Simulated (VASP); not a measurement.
Here is a VASP 6.6.1 calculation.

INCAR

```
ALGO = Normal
EDIFF = 1E-6
ENCUT = 600
GGA = PE
GGA_COMPAT = F
ISIF = 2
ISMEAR = 0
LASPH = T
LCHARG = T
LELF = T
LREAL = F
LVHAR = T
LWAVE = F
NBANDS = 11
NELM = 120
PREC = Accurate
SIGMA = 0.02
```

File KPOINTS:

```
k-points
0
Gamma
  8 8 8
```

The input POSCAR:

```
MgS
1.0
    0.0000000000      2.5698838535      2.5698838535
    2.5698838535      0.0000000000      2.5698838535
    2.5698838535      2.5698838535      0.0000000000
Mg S
1 1
Direct
    0.0000000000      0.0000000000      0.0000000000
    0.5000000000      0.5000000000      0.5000000000
```

Potentials or basis: VASP PAW PBE potentials, release 64 (Mg, S).

Launch:

```bash
$ cat potpaw_PBE.64/Mg/POTCAR potpaw_PBE.64/S/POTCAR > POTCAR
$ mpirun -np 1 vasp_std > vasp.out
```

Q: Predict the band gap on the k mesh.

A: 2.85 eV (least direct gap 4.01 eV).

Q: Predict the pressure.

A: 4.0 GPa.

Caveat: the cell differs from its parent crystal (strained); the cell stands under pressure. A k mesh can miss the band edges.

The PBE single point behind this (2 atoms in its input) needed 33 s (wall time) on one MPI rank of AMD EPYC 7571. The host was shared with other jobs.
